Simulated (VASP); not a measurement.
# W (I4/mmm) in VASP: notebook, part 2 of 2

VASP 6.6.1. Earlier steps stand in the parts before.

## 4. Single point, LDA (16.18 Å³/atom)

This run uses another cell than the first one, of 16.18 Å³/atom.

Input file INCAR:

```
ALGO = Fast ; EDIFF = 1E-7
ENCUT = 520 ; GGA = CA
ISIF = 2 ; ISMEAR = 0
LASPH = True ; LCHARG = False
LREAL = False ; LWAVE = False
NBANDS = 13 ; NELM = 80
PREC = Accurate ; SIGMA = 0.15
```

Input file KPOINTS:

```
k-points
0
Gamma
  22 22 22
```

Input file POSCAR:

```
W
1.0
    0.0000000000      2.3426693118      1.4740075310
    2.3426693118      0.0000000000      1.4740075310
    2.3426693118      2.3426693118      0.0000000000
W
1
Direct
    0.0000000000      0.0000000000      0.0000000000
```

Potentials or basis: VASP PAW LDA potentials, release 64 (W_sv).

Launch:

```
cat potpaw_LDA.64/W_sv/POTCAR > POTCAR
mpirun -np 1 vasp_std > vasp.out
```

OUTCAR:

```text
EDIFF = 1E-7
   ENCUT = 520
   GGA = CA
   ISIF = 2
   ISMEAR = 0
   LASPH = True
   LREAL = False
   NELM = 80
   PREC = Accurate

 ion  position               nearest neighbor table
   1  0.000  0.000  0.000-

  LATTYP: Found a body centered tetragonal cell.
 ALAT       =     3.3130347129
 C/A-ratio  =     0.8898231735

  Lattice vectors:

 A1 = (   0.0000000000,  -2.3426693118,  -1.4740075310)
 A2 = (   0.0000000000,   2.3426693118,  -1.4740075310)
 A3 = (   2.3426693118,   0.0000000000,   1.4740075310)

Analysis of symmetry for initial positions (statically):
=====================================================================
 Subroutine PRICEL returns:
 Original cell was already a primitive cell.

 Routine SETGRP: Setting up the symmetry group for a
 body centered tetragonal supercell.

 Subroutine GETGRP returns: Found 16 space group operations
 (whereof 16 operations were pure point group operations)
 out of a pool of 16 trial point group operations.

The static configuration has the point symmetry D_4h.

Analysis of symmetry for dynamics (positions and initial velocities):
=====================================================================
 Subroutine PRICEL returns:
 Original cell was already a primitive cell.

 Routine SETGRP: Setting up the symmetry group for a
 body centered tetragonal supercell.

 Subroutine GETGRP returns: Found 16 space group operations
 (whereof 16 operations were pure point group operations)
 out of a pool of 16 trial point group operations.

The dynamic configuration has the point symmetry D_4h.

 Subroutine INISYM returns: Found 16 space group operations
 (whereof 16 operations are pure point group operations),
 and found     1 'primitive' translations

----------------------------------------------------------------------------------------

                                     Primitive cell

  volume of cell :      16.1790

  direct lattice vectors                    reciprocal lattice vectors
     0.000000000  2.342669312  1.474007531    -0.213431745  0.213431745  0.339211293
     2.342669312  0.000000000  1.474007531     0.213431745 -0.213431745  0.339211293
     2.342669312  2.342669312  0.000000000     0.213431745  0.213431745 -0.339211293

  length of vectors
     2.767814608  2.767814608  3.313034713     0.454060041  0.454060041  0.454060041

  position of ions in fractional coordinates (direct lattice)
     0.000000000  0.000000000  0.000000000

  ion indices of the primitive-cell ions
   primitive index   ion index
                 1           1

----------------------------------------------------------------------------------------

 KPOINTS: k-points

Automatic generation of k-mesh.
 Grid dimensions read from file:
 generate k-points for:   22   22   22

 Generating k-lattice:

  Cartesian coordinates                     Fractional coordinates (reciprocal lattice)
    -0.009701443  0.009701443  0.015418695     0.045454545 -0.000000000  0.000000000
     0.009701443 -0.009701443  0.015418695    -0.000000000  0.045454545  0.000000000
     0.009701443  0.009701443 -0.015418695     0.000000000  0.000000000  0.045454545

  Length of vectors
     0.020639093  0.020639093  0.020639093

  Shift w.r.t. Gamma in fractional coordinates (k-lattice)
     0.000000000  0.000000000  0.000000000

 Subroutine IBZKPT returns following result:
 ===========================================

 Found    834 irreducible k-points:

 Following reciprocal coordinates:
            Coordinates               Weight
  0.000000  0.000000  0.000000      1.000000
  0.045455  0.000000  0.000000      8.000000
  0.090909  0.000000  0.000000      8.000000
  0.136364 -0.000000  0.000000      8.000000
  0.181818 -0.000000  0.000000      8.000000
  0.227273  0.000000  0.000000      8.000000
[... 16 lines left out ...]
  0.500000  0.045455  0.000000      8.000000
 -0.454545  0.045455  0.000000      8.000000
 [... further k-points ...]
   k-points           NKPTS =    834   k-points in BZ     NKDIM =    834   number of bands    NBANDS=     13
   number of dos      NEDOS =    301   number of ions     NIONS =      1
   total plane-waves  NPLWV =  16128
   dimension x,y,z NGX =    24 NGY =   24 NGZ =   28
   dimension x,y,z NGXF=    48 NGYF=   48 NGZF=   56
   ions per type =               1
   NGX,Y,Z   is equivalent  to a cutoff of  14.42, 14.42, 14.05 a.u.
   NGXF,Y,Z  is equivalent  to a cutoff of  28.83, 28.83, 28.10 a.u.
 SYSTEM =  unknown system
   PREC   = accura    normal or accurate (medium, high low for compatibility)
   ISTART =      0    job   : 0-new  1-cont  2-samecut
   ICHARG =      2    charge: 1-file 2-atom 10-const
   ISPIN  =      1    spin polarized calculation?
   LNONCOLLINEAR =      F non collinear calculations
   LSORBIT =      F    spin-orbit coupling
   LASPH  =      T    aspherical Exc in radial PAW
   ENCUT  =  520.0 eV  38.22 Ry    6.18 a.u.   5.15  5.15  6.16*2*pi/ulx,y,z
   NELM   =     80;   NELMIN=  2; NELMDL= -5     # of ELM steps
   EDIFF  = 0.1E-06   stopping-criterion for ELM
   LREAL  =      F    real-space projection
   EDIFFG = 0.1E-05   stopping-criterion for IOM
   NSW    =      0    number of steps for IOM
   IBRION =     -1    ionic relax: 0-MD 1-quasi-New 2-CG
   NFREE  =      0    steps in history (QN), initial steepest desc. (CG)
   ISIF   =      2    stress and relaxation
   ISYM   =      2    0-nonsym 1-usesym 2-fastsym
   POTIM  = 0.5000    time-step for ionic-motion
   TEBEG  =    0.0;   TEEND  =   0.0 temperature during run
   PSTRESS=    0.0 pullay stress
   NELECT =      14.0000    total number of electrons
   NUPDOWN=      -1.0000    fix difference up-down
   EMIN   =  10.00;   EMAX   =-10.00  energy-range for DOS
   EFERMI =   0.00;   METHOD = LEGACY
   ISMEAR =     0;   SIGMA  =   0.15  broadening in eV -4-tet -1-fermi 0-gaus
   EFERMI_NEDOS =   21; number of points for ismear=-14 and -15
   IALGO  =     68    algorithm
   IMIX   =      4    mixing-type and parameters
     AMIX     =   0.40;   BMIX     =  1.00
     AMIX_MAG =   1.60;   BMIX_MAG =  1.00
  volume/ion in A,a.u.               =      16.18       109.18
  Fermi-wavevector in a.u.,A,eV,Ry     =   1.560032  2.948034 33.112513  2.433701
  Thomas-Fermi vector in A             =   2.663304
   LORBIT       =      0    0 simple, 1 ext, 2 COOP (PROOUT), +10 PAW based schemes
   GGA     = CA    functional components
   LHFCALC =     F    Hartree Fock is set to
   AEXX    =    0.0000 exact exchange contribution
   IVDW    =     0    specifies the selected vdW correction
   LEPSILON=     F    determine dielectric tensor
   LRPA    =     F    only Hartree local field effects (RPA)
 non-spin polarized calculation
 RMM-DIIS sequential band-by-band and
 Gauss-broadening in eV      SIGMA  =   0.15
  energy-cutoff  :      520.00
  volume of cell :       16.18
 maximum number of plane-waves:       458
 NGX is ok and might be reduce to    24

 number of electron      13.9999999 magnetization

 Free energy of the ion-electron system (eV)
  ---------------------------------------------------
  ext. energy  EPLUGINS =         0.00000000
  ---------------------------------------------------
  free energy    TOTEN  =       -13.93760121 eV

  energy without entropy =      -13.93157495  energy(sigma->0) =      -13.93458808

 E-fermi :  11.0007     XC(G=0): -13.7105

 val. band max:       10.9943157807   @ k =  -0.0909   0.1818   0.1364
 cond. band min:      11.0020478489   @ k =  -0.1818   0.3182   0.1818
 fundamental gap:      0.0077320682
 Fermi energy:        11.0006525930

 k-point     1 :       0.0000    0.0000    0.0000
  band No.  band energies     occupation
      1     -62.7367      2.00000
      2     -26.6067      2.00000
      3     -26.6067      2.00000
      4     -26.5106      2.00000
      5       1.5887      2.00000
      6       8.8648      2.00000
      7      10.4785      2.00000
      8      10.4785      2.00000
      9      11.9572      0.00000
     10      14.0600      0.00000
     11      24.9354      0.00000
     12      24.9354      0.00000
     13      27.2904      0.00000
[... 353 lines left out ...]
 k-point    24 :      -0.4545    0.0455    0.0000
  band No.  band energies     occupation
      1     -62.6039      2.00000
      2     -27.7531      2.00000
      3     -27.0252      2.00000
      4     -26.6593      2.00000
      5       5.0306      2.00000
      6       7.2482      2.00000
      7      11.4435      0.00003
      8      12.9212      0.00000
      9      15.0868      0.00000
     10      16.6193      0.00000
     11      22.1042      0.00000
     12      23.5030      0.00000
     13      26.8927      0.00000

 [... further k-points ...]

------------------------ aborting loop because EDIFF is reached ----------------------------------------

  FORCE on cell =-STRESS in cart. coord.  units (eV):
  Direction    XX          YY          ZZ          XY          YZ          ZX
  --------------------------------------------------------------------------------------
  -------------------------------------------------------------------------------------
  Total       -2.2691109     -2.2691109      1.2103598      0.0000000      0.0000000      0.0000000
  in kB     -224.7059843   -224.7059843    119.8597633      0.0000000      0.0000000      0.0000000
  external PRESSURE =    -109.8507351 kB  Pullay stress =       0.0000000 kB

 VOLUME and BASIS-vectors are now :
 -----------------------------------------------------------------------------
  energy-cutoff  :      520.00
  volume of cell :       16.18
      direct lattice vectors                 reciprocal lattice vectors
     0.000000000  2.342669312  1.474007531    -0.213431745  0.213431745  0.339211293
     2.342669312  0.000000000  1.474007531     0.213431745 -0.213431745  0.339211293
     2.342669312  2.342669312  0.000000000     0.213431745  0.213431745 -0.339211293

 POSITION                                       TOTAL-FORCE (eV/Angst)
 -----------------------------------------------------------------------------------
      0.00000      0.00000      0.00000         0.000000      0.000000      0.000000
 -----------------------------------------------------------------------------------
    total drift:                               -0.000000     -0.000000     -0.000000

  FREE ENERGIE OF THE ION-ELECTRON SYSTEM (eV)
  ---------------------------------------------------
  free  energy   TOTEN  =       -13.9376012102 eV

  energy  without entropy=      -13.9315749484  energy(sigma->0) =      -13.93458808
```

OSZICAR:

```text
N       E                     dE             d eps       ncg     rms          rms(c)
DAV:   1     0.838907567278E+02    0.83891E+02   -0.74877E+03 21803   0.122E+03
DAV:   2    -0.129754746138E+02   -0.96866E+02   -0.93043E+02 24394   0.316E+02
DAV:   3    -0.146266610762E+02   -0.16512E+01   -0.16453E+01 23954   0.399E+01
DAV:   4    -0.146334561316E+02   -0.67951E-02   -0.67949E-02 24024   0.283E+00
DAV:   5    -0.146335137154E+02   -0.57584E-04   -0.57582E-04 24259   0.246E-01    0.202E+01
RMM:   6    -0.140796384890E+02    0.55388E+00   -0.43116E-01 23600   0.584E+00    0.817E+00
RMM:   7    -0.139421127706E+02    0.13753E+00   -0.28023E-01 23815   0.466E+00    0.774E-01
RMM:   8    -0.139377236625E+02    0.43891E-02   -0.10817E-02 26995   0.114E+00    0.212E-01
RMM:   9    -0.139375966963E+02    0.12697E-03   -0.16774E-03 26416   0.481E-01    0.221E-02
RMM:  10    -0.139376038654E+02   -0.71691E-05   -0.21793E-04 28114   0.183E-01    0.125E-02
RMM:  11    -0.139376000015E+02    0.38639E-05   -0.49227E-05 27213   0.842E-02    0.474E-03
RMM:  12    -0.139376010711E+02   -0.10696E-05   -0.11293E-05 28546   0.405E-02    0.159E-03
RMM:  13    -0.139376011798E+02   -0.10861E-06   -0.14679E-06 25278   0.147E-02    0.111E-03
RMM:  14    -0.139376012102E+02   -0.30451E-07   -0.41366E-07 20584   0.756E-03
   1 F= -.13937601E+02 E0= -.13934588E+02  d E =-.602626E-02
```

stdout:

```text
POSCAR found type information on POSCAR W
 POSCAR found :  1 types and       1 ions
 scaLAPACK will be used
 LDA part: xc-table for (Slater(with rela. corr.)+CA(PZ))
 , standard interpolation
 POSCAR, INCAR and KPOINTS ok, starting setup
 FFT: planning ... GRIDC
 FFT: planning ... GRID_SOFT
 FFT: planning ... GRID
 WAVECAR not read
 entering main loop
WARNING in EDDRMM: call to ZHEGV failed, returncode =   8  4     13
WARNING in EDDRMM: call to ZHEGV failed, returncode =   8  4     12
WARNING in EDDRMM: call to ZHEGV failed, returncode =   8  4     12
WARNING in EDDRMM: call to ZHEGV failed, returncode =   6  3     11
```

Wall time 1.9 min (1 thread of Intel Xeon Platinum 8488C (Sapphire Rapids), shared host); peak memory 0.28 GiB.

What came out:

```
Free energy            : -13.9376 eV
Pressure               : -11.0 GPa
Band gap on the k mesh : zero (bands 7 and 8 overlap by 6.21 eV)
```

Stress tensor (GPa, compression positive):
```
-22.47   0.00   0.00
  0.00 -22.47   0.00
  0.00   0.00  11.99
```

Caveat: the stress differs along the axes, from -22 to 12 GPa; spin-orbit coupling is left out, which moves the levels of the heavy elements.

## 5. Summary

```tsv
cell	further INCAR settings	gap on the mesh (eV)	pressure (GPa)
a = 2.758, b = 2.758, c = 3.025 Å, angles 56.7, 56.7, 66.5°, 1 atom	ALGO = Fast; EDIFF = 1e-06; NBANDS = 13	none	-6.1
a = 2.881, b = 2.881, c = 2.729 Å, angles 61.7, 61.7, 56.5°, 1 atom	ALGO = Fast; EDIFF = 1e-06; NBANDS = 13	none	-2.9
a = 2.768, b = 2.768, c = 3.313 Å, angles 53.2, 53.2, 73.5°, 1 atom	ALGO = Fast; EDIFF = 1e-07; NBANDS = 13	none	-11.0
```

Alike in all rows: task single point; level LDA; potentials or basis VASP PAW LDA potentials, release 64 (W_sv); no spin polarisation; k mesh 22 × 22 × 22; cutoff (eV) 520; smearing gaussian 0.15 eV.

Caveats: spin-orbit coupling is left out, which moves the levels of the heavy elements; the stress differs along the axes, from -27 to 4 GPa (at least some runs); the stress differs along the axes, from -6 to 4 GPa (at least some runs); the stress differs along the axes, from -22 to 12 GPa (at least some runs).

Total energies depend on the potentials used, so only differences within one code and one set of settings carry meaning.
